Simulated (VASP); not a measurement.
Set up this calculation in VASP 6.6.1, as the native input.

```
Task                   : electric field gradients
Functional             : LDA
Potentials or basis    : VASP PAW LDA potentials, release 64 (Ti_sv, Pd)
Cutoff                 : 400 eV
k mesh                 : 11 × 11 × 11
Occupations            : fermi-dirac, width 0.05 eV
Spin                   : no spin polarisation
Dipole correction      : no
Further INCAR settings : ALGO = Normal; EDIFF = 1e-08; NBANDS = 29
```

The structure of TiPd3 lies in POSCAR:

```
TiPd3
1.0
    3.8702689226      0.0000000000      0.0000000000
    0.0000000000      3.8702689226      0.0000000000
    0.0000000000      0.0000000000      3.8702689226
Ti Pd
1 3
Direct
    0.0000000000      0.0000000000      0.0000000000
    0.0000000000      0.5000000000      0.5000000000
    0.5000000000      0.0000000000      0.5000000000
    0.5000000000      0.5000000000      0.0000000000
```

One way to write it, as run:

INCAR

```
SYSTEM = TiPd3
  PREC = Accurate
  ENCUT = 400
  EDIFF = 1E-8
  ISMEAR = -1
  SIGMA = 0.05
  LREAL = .FALSE.
  LASPH = .TRUE.
  NELM = 120
  ALGO = Normal
  ISIF = 2
  LWAVE = .FALSE.
  LCHARG = .FALSE.
  LEFG = .TRUE.
  NBANDS = 29
  GGA_COMPAT = .FALSE.
```

KPOINTS

```
Automatic mesh
0
G
  11 11 11
  0 0 0
```

Potentials or basis: VASP PAW LDA potentials, release 64 (Ti_sv, Pd).

Run with:

```console
$ cat potpaw_LDA.64/Ti_sv/POTCAR potpaw_LDA.64/Pd/POTCAR > POTCAR
$ mpirun -np 1 vasp_std > vasp.out
```

It gave:

The pressure is -6.3 GPa, the band gap on the k mesh is zero (bands 21 and 22 overlap by 1.25 eV) and the largest electric field gradient by atom is Ti +0.0; Pd -59.4 V/Å².

Caveat: the cell stands under tension; without QUAD_EFG the Cq values of the log hold for a quadrupole moment of 1 mb, not for the nuclei.

Run time: 59 s on 1 thread of Intel(R) Xeon(R) Platinum 8488C (Sapphire Rapids), with other jobs on the host, peak memory 0.17 GiB.
